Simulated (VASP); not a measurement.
# Sn3H2 (R-3c) in VASP: notebook, part 2 of 2

VASP 6.6.1. The steps go on from the part before.

### 3 Single point, PBE

This run uses another cell than the first one, of 18.59 Å³/atom.

Input file INCAR:

```
SYSTEM = Sn3H2
ALGO     = Normal         ! electronic algorithm
EDIFF    = 1E-7           ! SCF threshold, eV
ENCUT    = 520            ! plane-wave cutoff, eV
GGA      = PE             ! functional
ISIF     = 2              ! what is computed and relaxed
ISMEAR   = 0              ! smearing method
LASPH    = .True.         ! aspherical terms in the spheres
LCHARG   = .False.        ! write CHGCAR
LREAL    = .False.        ! projectors in reciprocal space
LWAVE    = .False.        ! write WAVECAR
NBANDS   = 55             ! bands
NELM     = 60             ! most SCF steps
PREC     = Accurate       ! precision mode
SIGMA    = 0.1            ! smearing width, eV
```

Input file KPOINTS:

```
k-points
0
Gamma
  6 6 6
  0 0 0
```

Input file POSCAR:

```
Sn3H2
1.0
    3.1916141590      1.8426792938      5.2677876452
   -3.1916141590      1.8426792938      5.2677876452
    0.0000000000     -3.6853585877      5.2677876452
Sn H
6 4
Direct
    0.0768662383      0.4231337617      0.7500000000
    0.7500000000      0.0768662383      0.4231337617
    0.4231337617      0.7500000000      0.0768662383
    0.9231337617      0.5768662383      0.2500000000
    0.2500000000      0.9231337617      0.5768662383
    0.5768662383      0.2500000000      0.9231337617
    0.9209708367      0.9209708367      0.9209708367
    0.5790291633      0.5790291633      0.5790291633
    0.0790291633      0.0790291633      0.0790291633
    0.4209708367      0.4209708367      0.4209708367
```

Potentials or basis: VASP PAW PBE potentials, release 64 (Sn_d, H).

The run is started by

```sh
> cat potpaw_PBE.64/Sn_d/POTCAR potpaw_PBE.64/H/POTCAR > POTCAR
> mpirun -np 1 vasp_std > vasp.out
```

OUTCAR:

```text
SYSTEM = Sn3H2
   EDIFF = 1E-7
   ENCUT = 520
   GGA = PE
   ISIF = 2
   ISMEAR = 0
   LASPH = .True.
   LREAL = .False.
   NELM = 60
   PREC = Accurate

 ion  position               nearest neighbor table
   1  0.077  0.423  0.750-   9 2.15  10 2.15   4 3.36   4 3.36   5 3.40   6 3.40   5 3.40   6 3.40
                             3 3.61   2 3.61   2 3.72   3 3.72   3 3.72   2 3.72
   2  0.750  0.077  0.423-   9 2.15  10 2.15   5 3.36   5 3.36   4 3.40   4 3.40   6 3.40   6 3.40
                             3 3.61   1 3.61   1 3.72   3 3.72   3 3.72   1 3.72
   3  0.423  0.750  0.077-  10 2.15   9 2.15   6 3.36   6 3.36   4 3.40   4 3.40   5 3.40   5 3.40
                             2 3.61   1 3.61   1 3.72   2 3.72   2 3.72   1 3.72
   4  0.923  0.577  0.250-   7 2.15   8 2.15   1 3.36   1 3.36   3 3.40   2 3.40   2 3.40   3 3.40
                             5 3.61   6 3.61   5 3.72   6 3.72   6 3.72   5 3.72
   5  0.250  0.923  0.577-   7 2.15   8 2.15   2 3.36   2 3.36   1 3.40   1 3.40   3 3.40   3 3.40
                             6 3.61   4 3.61   4 3.72   6 3.72   6 3.72   4 3.72
   6  0.577  0.250  0.923-   8 2.15   7 2.15   3 3.36   3 3.36   1 3.40   1 3.40   2 3.40   2 3.40
                             5 3.61   4 3.61   4 3.72   5 3.72   5 3.72   4 3.72
   7  0.921  0.921  0.921-   4 2.15   5 2.15   6 2.15
   8  0.579  0.579  0.579-   4 2.15   6 2.15   5 2.15
   9  0.079  0.079  0.079-   1 2.15   2 2.15   3 2.15
  10  0.421  0.421  0.421-   1 2.15   3 2.15   2 2.15

  LATTYP: Found a trigonal (rhomboedric) cell.
 ALAT       =     6.4289543936
 COS(alpha) =     0.5070872274

  Lattice vectors:

 A1 = (   3.1916141590,   1.8426792938,   5.2677876452)
 A2 = (  -3.1916141590,   1.8426792938,   5.2677876452)
 A3 = (   0.0000000000,  -3.6853585877,   5.2677876452)

Analysis of symmetry for initial positions (statically):
=====================================================================
 Subroutine PRICEL returns:
 Original cell was already a primitive cell.

 Routine SETGRP: Setting up the symmetry group for a
 trigonal (rhombohedral) supercell.

[... 165 lines left out ...]
   LEPSILON=     F    determine dielectric tensor
   LRPA    =     F    only Hartree local field effects (RPA)
 non-spin polarized calculation
 Gauss-broadening in eV      SIGMA  =   0.10
  energy-cutoff  :      520.00
  volume of cell :      185.88
 maximum number of plane-waves:      5020
   NGX = 23   NGY = 23   NGZ = 23

 number of electron      87.9999992 magnetization

 Free energy of the ion-electron system (eV)
  ---------------------------------------------------
  ext. energy  EPLUGINS =         0.00000000
  ---------------------------------------------------
  free energy    TOTEN  =       -33.40021135 eV

  energy without entropy =      -33.38701334  energy(sigma->0) =      -33.39361235

 E-fermi :   7.0634     XC(G=0): -10.0835

 val. band max:        7.0573278646   @ k =   0.5000   0.3333   0.1667
 cond. band min:       7.0811223006   @ k =  -0.3333   0.3333   0.0000
 fundamental gap:      0.0237944360
 Fermi energy:         7.0633770681

 k-point     1 :       0.0000    0.0000    0.0000
  band No.  band energies     occupation
      1     -14.5379      2.00000
      2     -14.5364      2.00000
      3     -14.5364      2.00000
      4     -14.5325      2.00000
      5     -14.5321      2.00000
      6     -14.5321      2.00000
[... 1381 lines left out ...]
     54      10.8674      0.00000
     55      11.3520      0.00000

 [... further k-points ...]

------------------------ aborting loop because EDIFF is reached ----------------------------------------

  FORCE on cell =-STRESS in cart. coord.  units (eV):
  Direction    XX          YY          ZZ          XY          YZ          ZX
  --------------------------------------------------------------------------------------
  -------------------------------------------------------------------------------------
  Total       -0.0718404     -0.0718404     -0.1372740      0.0000000      0.0000000      0.0000000
  in kB       -0.6192125     -0.6192125     -1.1832025      0.0000000      0.0000000      0.0000000
  external PRESSURE =      -0.8072092 kB  Pullay stress =       0.0000000 kB

 VOLUME and BASIS-vectors are now :
 -----------------------------------------------------------------------------
  energy-cutoff  :      520.00
  volume of cell :      185.88
      direct lattice vectors                 reciprocal lattice vectors
     3.191614159  1.842679294  5.267787645     0.156660541  0.090448005  0.063277671
    -3.191614159  1.842679294  5.267787645    -0.156660541  0.090448005  0.063277671
     0.000000000 -3.685358588  5.267787645     0.000000000 -0.180896011  0.063277671

 POSITION                                       TOTAL-FORCE (eV/Angst)
 -----------------------------------------------------------------------------------
     -1.10515     -1.84268      6.58473        -0.005017     -0.000000     -0.000000
      2.14838     -0.03575      6.58473         0.002508     -0.004344      0.000000
     -1.04323      1.87843      6.58473         0.002508      0.004344      0.000000
      1.10515      1.84268      9.21863         0.005017     -0.000000      0.000000
     -2.14838      0.03575      9.21863        -0.002508      0.004344      0.000000
      1.04323     -1.87843      9.21863        -0.002508     -0.004344      0.000000
      0.00000     -0.00000     14.55444         0.000000      0.000000     -0.000989
      0.00000     -0.00000      9.15061         0.000000     -0.000000      0.000989
      0.00000     -0.00000      1.24893         0.000000     -0.000000      0.000989
      0.00000     -0.00000      6.65275         0.000000      0.000000     -0.000989
 -----------------------------------------------------------------------------------
    total drift:                               -0.000000      0.000000     -0.000000

  FREE ENERGIE OF THE ION-ELECTRON SYSTEM (eV)
  ---------------------------------------------------
  free  energy   TOTEN  =       -33.4002113546 eV

  energy  without entropy=      -33.3870133357  energy(sigma->0) =      -33.39361235
```

OSZICAR:

```text
N       E                     dE             d eps       ncg     rms          rms(c)
DAV:   1     0.999419896491E+03    0.99942E+03   -0.42590E+04  3700   0.245E+03
DAV:   2     0.133003510048E+03   -0.86642E+03   -0.84830E+03  3520   0.687E+02
DAV:   3    -0.236164243726E+02   -0.15662E+03   -0.15255E+03  3791   0.225E+02
DAV:   4    -0.341220210180E+02   -0.10506E+02   -0.10344E+02  4065   0.598E+01
DAV:   5    -0.344363529461E+02   -0.31433E+00   -0.31409E+00  4023   0.110E+01    0.590E+00
DAV:   6    -0.334972225317E+02    0.93913E+00   -0.97827E-01  4760   0.521E+00    0.280E+00
DAV:   7    -0.333924859899E+02    0.10474E+00   -0.13696E+00  4081   0.406E+00    0.750E-01
DAV:   8    -0.333999015058E+02   -0.74155E-02   -0.24223E-01  3923   0.224E+00    0.408E-01
DAV:   9    -0.333996191103E+02    0.28240E-03   -0.11221E-02  4380   0.601E-01    0.165E-01
DAV:  10    -0.334002495703E+02   -0.63046E-03   -0.36142E-03  4347   0.230E-01    0.712E-02
DAV:  11    -0.334002388196E+02    0.10751E-04   -0.66083E-04  4825   0.143E-01    0.257E-02
DAV:  12    -0.334002124990E+02    0.26321E-04   -0.16020E-04  3981   0.671E-02    0.768E-03
DAV:  13    -0.334002110122E+02    0.14869E-05   -0.18862E-05  4891   0.148E-02    0.198E-03
DAV:  14    -0.334002118291E+02   -0.81697E-06   -0.15665E-06  4003   0.778E-03    0.170E-03
DAV:  15    -0.334002113759E+02    0.45322E-06   -0.24276E-07  3063   0.328E-03    0.273E-04
DAV:  16    -0.334002113546E+02    0.21335E-07   -0.10689E-07  2513   0.110E-03
   1 F= -.33400211E+02 E0= -.33393612E+02  d E =-.131980E-01
```

stdout:

```text
POSCAR found type information on POSCAR SnH
 POSCAR found :  2 types and      10 ions
 scaLAPACK will be used
 LDA part: xc-table for (Slater+PW92), standard interpolation
 POSCAR, INCAR and KPOINTS ok, starting setup
 FFT: planning ... GRIDC
 FFT: planning ... GRID_SOFT
 FFT: planning ... GRID
 WAVECAR not read
 entering main loop
```

Wall time 7.9 min (1 thread of Intel Xeon Platinum 8259CL at 2.50GHz (Skylake/Cascade Lake), shared host); peak memory 0.46 GiB.

What came out:

| Property | Result |
| --- | --- |
| Free energy | -33.4002 eV |
| Pressure | -0.1 GPa |
| Largest force | 0.005 eV/Å |
| Band gap on the k mesh | zero (bands 44 and 45 overlap by 2.94 eV) |

Forces on the atoms (eV/Å):
```
Sn  -0.005  0.000  0.000
Sn   0.003 -0.004  0.000
Sn   0.003  0.004  0.000
Sn   0.005  0.000  0.000
Sn  -0.003  0.004  0.000
Sn  -0.003 -0.004  0.000
H    0.000  0.000 -0.001
H    0.000  0.000  0.001
H    0.000  0.000  0.001
H    0.000  0.000 -0.001
```

Caveat: spin-orbit coupling is left out, which moves the levels of the heavy elements.

The gap in the log of VASP goes by the Fermi energy; the results here count the filled bands.